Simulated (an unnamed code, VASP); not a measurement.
Two plane-wave programs on GaO4

INCAR

```
PREC = Accurate ; ENCUT = 600
EDIFF = 1E-7 ; ISMEAR = 0
SIGMA = 0.1 ; LREAL = False
LASPH = True ; NELM = 150
ALGO = Normal ; ISIF = 3
LWAVE = False ; LCHARG = False
ISPIN = 2 ; MAGMOM = 0 1 1 1 1
LORBIT = 11 ; GGA = PE
IBRION = 2 ; NSW = 90
EDIFFG = -0.04
```

The input KPOINTS:

```
regular mesh
0
Gamma
  6 6 6
```

File POSCAR:

```
GaO4
1.0
   -2.3584402100      2.3584402100      2.3584402100
    2.3584402100     -2.3584402100      2.3584402100
    2.3584402100      2.3584402100     -2.3584402100
Ga O
1 4
Direct
    0.0000000000      0.0000000000      0.0000000000
    0.0000000000      0.0000000000      0.5000000000
    0.5000000000      0.0000000000      0.0000000000
    0.5000000000      0.5000000000      0.5000000000
    0.0000000000      0.5000000000      0.0000000000
```

Input for the unnamed code:

```yaml
crystal:
  lattice:
    - [-2.35844021, 2.35844021, 2.35844021]
    - [2.35844021, -2.35844021, 2.35844021]
    - [2.35844021, 2.35844021, -2.35844021]
  atoms:
    - { symbol: Ga, position: [0.0, 0.0, 0.0] }
    - { symbol: O, position: [0.0, 0.0, 0.5], spin: 1.0 }
    - { symbol: O, position: [0.5, 0.0, 0.0], spin: 1.0 }
    - { symbol: O, position: [0.5, 0.5, 0.5], spin: 1.0 }
    - { symbol: O, position: [0.0, 0.5, 0.0], spin: 1.0 }
basis:
  ecutwfc: 420
kpoints:
  mp_grid: { grid: [6, 6, 6] }
hamiltonian:
  xc: pbe
scf:
  occupations: { method: gaussian, width: 0.1 }
  lower_state_search: "off"
output:
  forces: true
  stress: true
  eigenvalues: true
  populations: true
magnetization:
  spin_polarized: true
relax:
  adjacent_minimum: "off"
  f_tol: 0.04
  max_steps: 70
  cell: { stress_tol: 0.4 }
```

Change from the starting cell: species swapped into the NiHg4 type (Im-3m, No. 229).

Alike in both runs: task relaxation of cell and atoms; functional PBE; k mesh 6 × 6 × 6; occupations gaussian, width 0.1 eV; collinear spin.

|  | VASP | unnamed code |
| --- | --- | --- |
| version | VASP 6.6.1 | unnamed code |
| potentials or method | VASP PAW PBE potentials, release 64 (Ga_d, O) | scalar-relativistic, plane waves, PAW |
| plane-wave cutoff (eV) | 600 | 420 |
| valence electrons in the cell | 37 | 37 |

The unnamed code gave:

| Property | Result |
| --- | --- |
| gap on the k mesh at the Fermi level, each at its own relaxed structure (eV) | none |
| net moment per atom (μB) | 0.96 |
| size of the moment on the site where the two differ most (μB) | 1.13 |
| relaxed volume (Å³/atom) | 10.96 |
| relaxed length of the cell vector where the two differ most in proportion (Å) | 4.145 |

Estimate VASP's values.

gap on the k mesh at the Fermi level, each at its own relaxed structure (eV): none; net moment per atom (μB): 0.97; size of the moment on the site where the two differ most (μB): 1.06; relaxed volume (Å³/atom): 11.06; relaxed length of the cell vector where the two differ most in proportion (Å): 4.157.

Site moments also hang on the region over which each program counts them. A gap of «none» marks a metal or a gap that the smearing closes.

How long it took:

|  | unnamed code | VASP |
| --- | --- | --- |
| wall time | 14 s | not given |
| run on | 1 thread | 1 core |
| processor | Arm Neoverse V2 | Intel Xeon 6975P-C (Granite Rapids) |
| launch command | `dft run input.yaml --threads 1 --pin off --max-ram 2560MiB --backend cpu --events-out ev --progress --plain --runs-dir out` | `mpirun -np 1 vasp_std > vasp.out` |

Each time is that of a single run on a host shared with other jobs, which can slow it. The unnamed code's time covers its whole relaxation, of 6 steps. The unnamed code was a development build. These times show the scale of the cost.
